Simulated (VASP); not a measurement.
# Fe3Co (P4/mmm) in VASP: a series of runs

Fe3Co is run at these levels: PBEsol; tasks: single point.

Everything below comes from runs of VASP 6.6.1. Logs are shortened: lines on timing, memory, paths and dates and some standing lists are left out, and cuts for length are marked.

## (1) The cell of the first run

It takes space group P4/mmm (No. 123, tetragonal). The conventional cell has a = 3.969 Å, b = 3.969 Å, c = 2.789 Å, α = 90.00°, β = 90.00°, γ = 90.00°. Within 3.2 Å of Fe (site symmetry 4/mmm) lie 10 Fe at 2.43 to 2.79 Å and 4 Co at 2.81 Å. Fe (site symmetry mmm) has 10 Fe at 2.43 to 2.81 Å and 4 Co at 2.43 Å within 3.2 Å. Within 3.2 Å of Co (site symmetry 4/mmm) lie 12 Fe at 2.43 to 2.81 Å and 2 Co at 2.79 Å.

## (2) Single point, PBEsol

Input file INCAR:

```
ALGO = Fast
EDIFF = 1E-6
ENCUT = 520
GGA = PS
ISIF = 2
ISMEAR = 0
LASPH = True
LCHARG = False
LREAL = False
LWAVE = False
NBANDS = 24
NELM = 80
PREC = Accurate
SIGMA = 0.1
```

Input file KPOINTS:

```
k-points
0
Gamma
  10 10 14
```

Input file POSCAR:

```
Fe3Co
1.0
    3.9692000837      0.0000000000      0.0000000000
    0.0000000000      3.9692000837      0.0000000000
    0.0000000000      0.0000000000      2.7894882532
Fe Co
3 1
Direct
    0.5000000000      0.5000000000      0.0000000000
    0.5000000000      0.0000000000      0.5000000000
    0.0000000000      0.5000000000      0.5000000000
    0.0000000000      0.0000000000      0.0000000000
```

Potentials or basis: VASP PAW PBE potentials, release 64 (Fe, Co).

Launch:

```bash
$ cat potpaw_PBE.64/Fe/POTCAR potpaw_PBE.64/Co/POTCAR > POTCAR
$ mpirun -np 1 vasp_std > vasp.out
```

OUTCAR:

```text
EDIFF = 1E-6
   ENCUT = 520
   GGA = PS
   ISIF = 2
   ISMEAR = 0
   LASPH = True
   LREAL = False
   NELM = 80
   PREC = Accurate

 ion  position               nearest neighbor table
   1  0.500  0.500  0.000-   2 2.43   3 2.43   2 2.43   3 2.43   2 2.43   2 2.43   3 2.43   3 2.43
                             4 2.81   4 2.81   4 2.81   4 2.81
   2  0.500  0.000  0.500-   1 2.43   4 2.43   1 2.43   4 2.43   1 2.43   1 2.43   4 2.43   4 2.43
                             3 2.81   3 2.81   3 2.81   3 2.81
   3  0.000  0.500  0.500-   1 2.43   4 2.43   1 2.43   4 2.43   4 2.43   4 2.43   1 2.43   1 2.43
                             2 2.81   2 2.81   2 2.81   2 2.81
   4  0.000  0.000  0.000-   2 2.43   3 2.43   2 2.43   3 2.43   3 2.43   3 2.43   2 2.43   2 2.43
                             1 2.81   1 2.81   1 2.81   1 2.81

  LATTYP: Found a simple tetragonal cell.
 ALAT       =     3.9692000837
 C/A-ratio  =     0.7027834814

  Lattice vectors:

 A1 = (   3.9692000837,   0.0000000000,   0.0000000000)
 A2 = (   0.0000000000,   3.9692000837,   0.0000000000)
 A3 = (   0.0000000000,   0.0000000000,   2.7894882532)

Analysis of symmetry for initial positions (statically):
=====================================================================
 Subroutine PRICEL returns:
 Original cell was already a primitive cell.

 Routine SETGRP: Setting up the symmetry group for a
 simple tetragonal supercell.

 Subroutine GETGRP returns: Found 16 space group operations
 (whereof 16 operations were pure point group operations)
 out of a pool of 16 trial point group operations.

The static configuration has the point symmetry D_4h.

Analysis of symmetry for dynamics (positions and initial velocities):
=====================================================================
 Subroutine PRICEL returns:
 Original cell was already a primitive cell.

 Routine SETGRP: Setting up the symmetry group for a
 simple tetragonal supercell.

 Subroutine GETGRP returns: Found 16 space group operations
 (whereof 16 operations were pure point group operations)
 out of a pool of 16 trial point group operations.

The dynamic configuration has the point symmetry D_4h.

 Subroutine INISYM returns: Found 16 space group operations
 (whereof 16 operations are pure point group operations),
 and found     1 'primitive' translations

----------------------------------------------------------------------------------------

                                     Primitive cell

  volume of cell :      43.9471

  direct lattice vectors                    reciprocal lattice vectors
     3.969200084  0.000000000  0.000000000     0.251939932  0.000000000  0.000000000
     0.000000000  3.969200084  0.000000000     0.000000000  0.251939932  0.000000000
     0.000000000  0.000000000  2.789488253     0.000000000  0.000000000  0.358488694

  length of vectors
     3.969200084  3.969200084  2.789488253     0.251939932  0.251939932  0.358488694

  position of ions in fractional coordinates (direct lattice)
     0.500000000  0.500000000  0.000000000
     0.500000000  0.000000000  0.500000000
     0.000000000  0.500000000  0.500000000
     0.000000000  0.000000000  0.000000000

  ion indices of the primitive-cell ions
   primitive index   ion index
                 1           1
                 2           2
                 3           3
                 4           4

----------------------------------------------------------------------------------------

 KPOINTS: k-points

Automatic generation of k-mesh.
 Grid dimensions read from file:
 generate k-points for:   10   10   14

 Generating k-lattice:

  Cartesian coordinates                     Fractional coordinates (reciprocal lattice)
     0.025193993  0.000000000  0.000000000     0.100000000  0.000000000  0.000000000
     0.000000000  0.025193993  0.000000000     0.000000000  0.100000000  0.000000000
     0.000000000  0.000000000  0.025606335     0.000000000  0.000000000  0.071428571

  Length of vectors
     0.025193993  0.025193993  0.025606335

  Shift w.r.t. Gamma in fractional coordinates (k-lattice)
     0.000000000  0.000000000  0.000000000

 Subroutine IBZKPT returns following result:
 ===========================================

 Found    168 irreducible k-points:

 Following reciprocal coordinates:
            Coordinates               Weight
  0.000000  0.000000  0.000000      1.000000
  0.100000  0.000000  0.000000      4.000000
  0.200000  0.000000  0.000000      4.000000
  0.300000  0.000000  0.000000      4.000000
  0.400000  0.000000  0.000000      4.000000
  0.500000  0.000000  0.000000      2.000000
[... 16 lines left out ...]
  0.100000  0.000000  0.071429      8.000000
  0.200000  0.000000  0.071429      8.000000
 [... further k-points ...]
   k-points           NKPTS =    168   k-points in BZ     NKDIM =    168   number of bands    NBANDS=     24
   number of dos      NEDOS =    301   number of ions     NIONS =      4
   total plane-waves  NPLWV =  21600
   dimension x,y,z NGX =    30 NGY =   30 NGZ =   24
   dimension x,y,z NGXF=    60 NGYF=   60 NGZF=   48
   ions per type =               3   1
   NGX,Y,Z   is equivalent  to a cutoff of  12.57, 12.57, 14.30 a.u.
   NGXF,Y,Z  is equivalent  to a cutoff of  25.13, 25.13, 28.61 a.u.
 SYSTEM =  unknown system
   PREC   = accura    normal or accurate (medium, high low for compatibility)
   ISTART =      0    job   : 0-new  1-cont  2-samecut
   ICHARG =      2    charge: 1-file 2-atom 10-const
   ISPIN  =      1    spin polarized calculation?
   LNONCOLLINEAR =      F non collinear calculations
   LSORBIT =      F    spin-orbit coupling
   LASPH  =      T    aspherical Exc in radial PAW
   ENCUT  =  520.0 eV  38.22 Ry    6.18 a.u.   7.38  7.38  5.19*2*pi/ulx,y,z
   NELM   =     80;   NELMIN=  2; NELMDL= -5     # of ELM steps
   EDIFF  = 0.1E-05   stopping-criterion for ELM
   LREAL  =      F    real-space projection
   EDIFFG = 0.1E-04   stopping-criterion for IOM
   NSW    =      0    number of steps for IOM
   IBRION =     -1    ionic relax: 0-MD 1-quasi-New 2-CG
   NFREE  =      0    steps in history (QN), initial steepest desc. (CG)
   ISIF   =      2    stress and relaxation
   ISYM   =      2    0-nonsym 1-usesym 2-fastsym
   POTIM  = 0.5000    time-step for ionic-motion
   TEBEG  =    0.0;   TEEND  =   0.0 temperature during run
   PSTRESS=    0.0 pullay stress
   NELECT =      33.0000    total number of electrons
   NUPDOWN=      -1.0000    fix difference up-down
   EMIN   =  10.00;   EMAX   =-10.00  energy-range for DOS
   EFERMI =   0.00;   METHOD = LEGACY
   ISMEAR =     0;   SIGMA  =   0.10  broadening in eV -4-tet -1-fermi 0-gaus
   EFERMI_NEDOS =   21; number of points for ismear=-14 and -15
   IALGO  =     68    algorithm
   IMIX   =      4    mixing-type and parameters
     AMIX     =   0.40;   BMIX     =  1.00
     AMIX_MAG =   1.60;   BMIX_MAG =  1.00
  volume/ion in A,a.u.               =      10.99        74.14
  Fermi-wavevector in a.u.,A,eV,Ry     =   1.487999  2.811910 30.125217  2.214141
  Thomas-Fermi vector in A             =   2.601089
   LORBIT       =      0    0 simple, 1 ext, 2 COOP (PROOUT), +10 PAW based schemes
   GGA     = PS    functional components
   LHFCALC =     F    Hartree Fock is set to
   AEXX    =    0.0000 exact exchange contribution
   IVDW    =     0    specifies the selected vdW correction
   LEPSILON=     F    determine dielectric tensor
   LRPA    =     F    only Hartree local field effects (RPA)
 non-spin polarized calculation
 RMM-DIIS sequential band-by-band and
 Gauss-broadening in eV      SIGMA  =   0.10
  energy-cutoff  :      520.00
  volume of cell :       43.95
 maximum number of plane-waves:      1210
 NGX is ok and might be reduce to    30
   NGX = 15   NGY = 15   NGZ = 11

 number of electron      33.0000023 magnetization

 Free energy of the ion-electron system (eV)
  ---------------------------------------------------
  ext. energy  EPLUGINS =         0.00000000
  ---------------------------------------------------
  free energy    TOTEN  =       -32.62891796 eV

  energy without entropy =      -32.54617518  energy(sigma->0) =      -32.58754657

 E-fermi :   6.9700     XC(G=0): -13.5134

 val. band max:        6.9685821920   @ k =   0.5000   0.3000   0.1429
 cond. band min:       6.9700836634   @ k =   0.1000   0.1000   0.4286
 fundamental gap:      0.0015014714
 Fermi energy:         6.9699935859

 k-point     1 :       0.0000    0.0000    0.0000
  band No.  band energies     occupation
      1      -1.6934      2.00000
      2       2.3517      2.00000
      3       2.4048      2.00000
      4       2.6736      2.00000
      5       2.7049      2.00000
      6       4.1341      2.00000
[... 16 lines left out ...]
     23       8.1829      0.00000
     24      14.8896      0.00000

 k-point     2 :       0.1000    0.0000    0.0000
  band No.  band energies     occupation
      1      -1.5876      2.00000
      2       2.3512      2.00000
      3       2.4535      2.00000
      4       2.7195      2.00000
      5       2.7505      2.00000
      6       4.1604      2.00000
[... 16 lines left out ...]
     23       8.1774      0.00000
     24      14.8568      0.00000

 k-point     3 :       0.2000    0.0000    0.0000
  band No.  band energies     occupation
      1      -1.2748      2.00000
      2       2.2561      2.00000
      3       2.6384      2.00000
      4       2.8573      2.00000
      5       2.8797      2.00000
      6       4.2372      2.00000
[... 16 lines left out ...]
     23       9.1508      0.00000
     24      15.7344      0.00000
[... 514 lines left out ...]
 k-point    23 :       0.1000    0.0000    0.0714
  band No.  band energies     occupation
      1      -1.4791      2.00000
      2       2.4302      2.00000
      3       2.5290      2.00000
      4       2.7681      2.00000
      5       2.7974      2.00000
      6       4.1448      2.00000
[... 16 lines left out ...]
     23       8.9703      0.00000
     24      14.8666      0.00000

 k-point    24 :       0.2000    0.0000    0.0714
  band No.  band energies     occupation
      1      -1.1687      2.00000
      2       2.3414      2.00000
      3       2.7109      2.00000
      4       2.9016      2.00000
      5       2.9286      2.00000
      6       4.2196      2.00000
[... 16 lines left out ...]
     23       9.5887      0.00000
     24      14.8985      0.00000

 [... further k-points ...]
[... 5 lines left out ...]
  --------------------------------------------------------------------------------------
  -------------------------------------------------------------------------------------
  Total       -5.6320176     -5.6320176     -5.6698972      0.0000000      0.0000000      0.0000000
  in kB     -205.3260564   -205.3260564   -206.7070301      0.0000000      0.0000000      0.0000000
  external PRESSURE =    -205.7863810 kB  Pullay stress =       0.0000000 kB

 VOLUME and BASIS-vectors are now :
 -----------------------------------------------------------------------------
  energy-cutoff  :      520.00
  volume of cell :       43.95
      direct lattice vectors                 reciprocal lattice vectors
     3.969200084  0.000000000  0.000000000     0.251939932  0.000000000  0.000000000
     0.000000000  3.969200084  0.000000000     0.000000000  0.251939932  0.000000000
     0.000000000  0.000000000  2.789488253     0.000000000  0.000000000  0.358488694

 POSITION                                       TOTAL-FORCE (eV/Angst)
 -----------------------------------------------------------------------------------
      1.98460      1.98460      0.00000         0.000000      0.000000      0.000000
      1.98460      0.00000      1.39474         0.000000      0.000000      0.000000
      0.00000      1.98460      1.39474         0.000000      0.000000      0.000000
      0.00000      0.00000      0.00000         0.000000      0.000000      0.000000
 -----------------------------------------------------------------------------------
    total drift:                                0.000000      0.000000     -0.000000

  FREE ENERGIE OF THE ION-ELECTRON SYSTEM (eV)
  ---------------------------------------------------
  free  energy   TOTEN  =       -32.6289179648 eV

  energy  without entropy=      -32.5461751849  energy(sigma->0) =      -32.58754657
```

Wall time 1.7 min (1 thread of Intel Xeon 6975P-C (Granite Rapids), shared host); peak memory 0.28 GiB.

Results:

| Quantity | Value |
| --- | --- |
| Free energy | -32.6289 eV |
| Pressure | -20.6 GPa |

Caveat: the PAW data sets were made with another functional, which shifts forces and pressure a little; the run has no spin polarisation. Spin polarisation is off, so any magnetic state and its effect on volume and gap are missing.

## (3) Single point, PBEsol

This run uses another cell than the first one, of 11.44 Å³/atom, 1.042 times its volume.

Changes to INCAR since step 2:

```diff
@@ -11,3 +11,3 @@
 NBANDS = 24
-NELM = 80
+NELM = 100
 PREC = Accurate
```

KPOINTS is that of step 2.

Input file POSCAR:

```
Fe3Co
1.0
    4.0235794450      0.0000000000      0.0000000000
    0.0000000000      4.0235794450      0.0000000000
    0.0000000000      0.0000000000      2.8277051700
Fe Co
3 1
Direct
    0.5000000000      0.5000000000      0.0000000000
    0.5000000000      0.0000000000      0.5000000000
    0.0000000000      0.5000000000      0.5000000000
    0.0000000000      0.0000000000      0.0000000000
```

Potentials or basis: VASP PAW PBE potentials, release 64 (Fe, Co).

Launch:

```bash
$ cat potpaw_PBE.64/Fe/POTCAR potpaw_PBE.64/Co/POTCAR > POTCAR
$ mpirun -np 1 vasp_std > vasp.out
```

It took 94 s on 1 thread of Intel Xeon 6975P-C (Granite Rapids), shared host; peak memory 0.28 GiB.

The run converged. Its results:

```
Free energy : -32.3515 eV
Pressure    : -27.4 GPa
```

Stress tensor (GPa, compression positive):
```
-27.38   0.00   0.00
  0.00 -27.38   0.00
  0.00   0.00 -27.55
```

Levels at points of the mesh, in eV from the Fermi level:
| k point | band 13 | band 14 | band 15 | band 16 | band 17 | band 18 | band 19 | band 20 |
| --- | --- | --- | --- | --- | --- | --- | --- | --- |
| (0.00, 0.00, 0.00) | -0.12 | -0.06 | 0.07 | 0.22 | 0.43 | 0.43 | 0.80 | 0.80 |
| (0.50, 0.00, 0.00) | -0.67 | -0.52 | -0.42 | -0.40 | -0.29 | -0.28 | -0.10 | 0.06 |
| (0.50, 0.50, 0.00) | -1.11 | -1.11 | -1.08 | -1.07 | -0.49 | -0.49 | -0.30 | -0.27 |
| (0.00, 0.00, 0.50) | -1.12 | -1.12 | -0.53 | -0.30 | 0.02 | 0.02 | 0.26 | 0.28 |
| (0.50, 0.00, 0.50) | -0.38 | -0.28 | -0.18 | -0.16 | 0.02 | 0.30 | 0.32 | 0.35 |
| (0.50, 0.50, 0.50) | 0.01 | 0.13 | 0.24 | 0.24 | 0.45 | 0.48 | 0.48 | 0.53 |

Caveat: the PAW data sets were made with another functional, which shifts forces and pressure a little; the run has no spin polarisation.
